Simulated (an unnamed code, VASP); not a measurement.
# TaBr4F: VASP beside the unnamed code

```
Ta Br F
1.0
     0.00000    4.16540    4.16540
     4.16540    0.00000    4.16540
     4.16540    4.16540    0.00000
Ta Br F
1 4 1
Direct
  0.25000 0.25000 0.25000
  0.62466 0.62466 0.12602
  0.62466 0.12602 0.62466
  0.12602 0.62466 0.62466
  0.62466 0.62466 0.62466
  0.00000 0.00000 0.00000
```

Change from the starting cell: species swapped into the HfTiW4 type (F-43m, No. 216).

Alike in both runs: task relaxation of cell and atoms; functional PBE; k mesh 8 × 8 × 8; occupations gaussian, width 0.1 eV; collinear spin.

|  | VASP | unnamed code |
| --- | --- | --- |
| version | VASP 6.6.1 | unnamed code |
| potentials or method | VASP PAW PBE potentials, release 64 (Ta_pv, Br, F) | scalar-relativistic, plane waves, PAW |
| plane-wave cutoff (eV) | 600 | 420 |
| valence electrons in the cell | 46 | 48 |

|  | VASP | unnamed code | unnamed code less VASP |
| --- | --- | --- | --- |
| gap on the k mesh at the Fermi level, each at its own relaxed structure (eV) | none | none | - |
| net moment per atom (μB) | 0.00 | 0.44 | +0.439 |
| size of the moment on the site where the two differ most (μB) | 0.00 | 2.25 | +2.246 |
| relaxed volume (Å³/atom) | 23.62 | 24.18 | +0.564 |
| relaxed length of the cell vector where the two differ most in proportion (Å) | 5.852 | 5.898 | +0.0463 |

The net moments are unlike, so the other rows may belong to different states. Site moments also hang on the region over which each program counts them. A gap of «none» marks a metal or a gap that the smearing closes. VASP's potentials hold 46 valence electrons a cell and the unnamed code's 48, so a difference there can come from the potentials and not from the codes.

Neither program's run includes spin-orbit coupling.

How long it took:

|  | VASP | unnamed code |
| --- | --- | --- |
| wall time | not given | 5.9 min |
| run on | 2 cores (one MPI rank each) | 1 thread |
| processor | Intel Xeon 6975P-C (Granite Rapids) | Intel Xeon at 2.5 GHz (Skylake/Cascade Lake) |
| launch command | `mpirun -np 2 vasp_std > vasp.out` | `dft run input.yaml --threads 1 --pin off --max-ram 2560MiB --backend cpu --events-out ev --progress --plain --runs-dir out` |

Each run was timed once on a host shared with other jobs, which can slow it. The unnamed code's time covers its whole relaxation, of 4 steps. The unnamed code was a development build.
